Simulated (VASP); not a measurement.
## CoPtO2: single point with PBE

Crystal: CoPtO2.

```
CELL_PARAMETERS angstrom
1.41227 0.81537 5.93939
-1.41227 0.81537 5.93939
0.00000 -1.63075 5.93939
ATOMIC_POSITIONS crystal
Co 0.50000 0.50000 0.50000
Pt 0.00000 0.00000 0.00000
O 0.88776 0.88776 0.88776
O 0.11224 0.11224 0.11224
```

- Program: VASP 6.6.1
- Task: single point
- Functional: PBE
- Potentials or basis: VASP PAW PBE potentials, release 64 (Co, Pt, O)
- Cutoff: 520 eV
- k mesh: 12 × 12 × 12
- Occupations: gaussian, width 0.05 eV
- Spin: no spin polarisation
- Dipole correction: no
- k mesh for the DOS: 18 × 18 × 18
- Occupations for the DOS: tetrahedron
- Further INCAR settings: ALGO = Normal; EDIFF = 1e-07; NBANDS = 24

The valence electrons inside the program's atomic spheres are Co 8.45; Pt 9.25; O 5.01.

Levels at points of the mesh, in eV from the Fermi level:
```
           k point  band 13  band 14  band 15  band 16  band 17  band 18  band 19  band 20
(0.00, 0.00, 0.00)    -1.91    -1.59    -1.59    -1.50     1.90     1.90     2.80     5.57
(0.50, 0.00, 0.00)    -1.21    -0.97     0.03     1.08     1.32     1.36     2.50     7.13
(0.50, 0.50, 0.00)    -1.21    -1.00     0.03     0.20     1.78     2.24     2.50     7.79
(0.50, 0.50, 0.50)    -1.83    -0.85    -0.73    -0.73     1.47     1.47     4.01     4.56
```

Run time: 15 min on 1 thread of Intel(R) Xeon(R) 6975P-C (Granite Rapids), with other jobs on the host, peak memory 0.78 GiB.

Caveat: spin-orbit coupling is left out, which moves the levels of the heavy elements; an odd number of electrons without spin polarisation forces a metal; a magnetic or distorted state may lie lower; the run has no spin polarisation; semilocal functionals often make such compounds metallic where correlation or magnetic order opens a gap, which also shifts bond lengths. Spin polarisation is off, so any magnetic state and its effect on volume and gap are missing.
